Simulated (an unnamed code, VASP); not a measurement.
**Mn: VASP beside the unnamed code**

```
Mn
1.0
     0.00000    1.93150    1.93150
     1.93150    0.00000    1.93150
     1.93150    1.93150    0.00000
Mn
1
Direct
  0.00000 0.00000 0.00000
```

Alike in both runs: task single point; functional PBE; k mesh 8 × 8 × 8; occupations gaussian, width 0.1 eV; collinear spin.

|  | VASP | unnamed code |
| --- | --- | --- |
| version | VASP 6.6.1 | unnamed code |
| potentials or method | VASP PAW PBE potentials, release 64 (Mn_pv) | scalar-relativistic, plane waves, PAW |
| plane-wave cutoff (eV) | 500 | 420 |
| valence electrons in the cell | 13 | 15 |

The unnamed code gave:

```
gap on the k mesh at the Fermi level (eV)                     : none
pressure (GPa)                                                : -8.1
net moment per atom (μB)                                      : 3.08
size of the moment on the site where the two differ most (μB) : 3.02
```

Problem. What did VASP give for the same quantities?

Solution. gap on the k mesh at the Fermi level (eV): none; pressure (GPa): -20.8; net moment per atom (μB): 2.38; size of the moment on the site where the two differ most (μB): 2.35.

The net moments are unlike, so the other rows may belong to different states. Site moments also hang on the region over which each program counts them. A gap of «none» marks a metal or a gap that the smearing closes. VASP's potentials hold 13 valence electrons a cell and the unnamed code's 15, so a difference there can come from the potentials and not from the codes.
